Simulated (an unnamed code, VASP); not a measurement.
**LiW3N3: VASP beside the unnamed code**

File INCAR:

```
  PREC = Accurate
  ENCUT = 600
  EDIFF = 1E-7
  ISMEAR = 0
  SIGMA = 0.1
  LREAL = False
  LASPH = True
  NELM = 80
  ALGO = Normal
  ISIF = 3
  LWAVE = False
  LCHARG = False
  GGA = PE
  IBRION = 2
  NSW = 100
  EDIFFG = -0.01
```

The input KPOINTS:

```
regular mesh
0
Gamma
  10 10 10
```

Contents of POSCAR:

```
LiW3N3
1.0
    4.1728127000      0.0000000000      0.0000000000
    0.0000000000      4.1728127000      0.0000000000
    0.0000000000      0.0000000000      4.1728127000
Li W N
1 3 3
Direct
    0.0000000000      0.0000000000      0.0000000000
    0.0000000000      0.5000000000      0.5000000000
    0.5000000000      0.0000000000      0.5000000000
    0.5000000000      0.5000000000      0.0000000000
    0.5000000000      0.0000000000      0.0000000000
    0.0000000000      0.5000000000      0.0000000000
    0.0000000000      0.0000000000      0.5000000000
```

Input for the unnamed code:

```yaml
crystal:
  lattice:
    - [4.1728127, 0.0, 0.0]
    - [0.0, 4.1728127, 0.0]
    - [0.0, 0.0, 4.1728127]
  atoms:
    - { symbol: Li, position: [0.0, 0.0, 0.0] }
    - { symbol: W, position: [0.0, 0.5, 0.5] }
    - { symbol: W, position: [0.5, 0.0, 0.5] }
    - { symbol: W, position: [0.5, 0.5, 0.0] }
    - { symbol: "N", position: [0.5, 0.0, 0.0] }
    - { symbol: "N", position: [0.0, 0.5, 0.0] }
    - { symbol: "N", position: [0.0, 0.0, 0.5] }
basis:
  ecutwfc: 420
kpoints:
  mp_grid: { grid: [10, 10, 10] }
hamiltonian:
  xc: pbe
scf:
  occupations: { method: gaussian, width: 0.1 }
output:
  forces: true
  stress: true
  eigenvalues: true
  write_density: true
  write_potential: true
  elf: true
  volumetric_format: npy
relax:
  adjacent_minimum: "off"
  f_tol: 0.01
  max_steps: 80
  cell: { stress_tol: 0.05 }
```

Alike in both runs: task relaxation of cell and atoms; functional PBE; k mesh 10 × 10 × 10; occupations gaussian, width 0.1 eV; no spin polarisation.

|  | VASP | unnamed code |
| --- | --- | --- |
| version | VASP 6.6.1 | unnamed code |
| potentials or method | VASP PAW PBE potentials, release 64 (Li_sv, W_sv, N) | scalar-relativistic, plane waves, PAW |
| plane-wave cutoff (eV) | 600 | 420 |
| valence electrons in the cell | 60 | 60 |

|  | VASP | unnamed code | unnamed code less VASP |
| --- | --- | --- | --- |
| gap on the k mesh at the Fermi level, each at its own relaxed structure (eV) | none | none | - |
| relaxed volume (Å³/atom) | 10.41 | 10.38 | -0.027 |
| relaxed length of the cell vector where the two differ most in proportion (Å) | 4.176 | 4.173 | -0.0037 |

A gap of «none» marks a metal or a gap that the smearing closes.

Spin-orbit coupling is off throughout. Noted on VASP's run: the cutoff is under 1.25 times that of the potentials, so the pressure is a little rough.

Run times:

- unnamed code: 6 s of wall time on 4 threads of an Arm Neoverse V1, started by `dft run input.yaml --threads 4 --pin off --max-ram 8192MiB --backend cpu --events-out ev --progress --plain --runs-dir out`.

Each run was timed once on a host shared with other jobs, which can slow it. The unnamed code's time covers its whole relaxation, of 2 steps. The unnamed code was a development build.
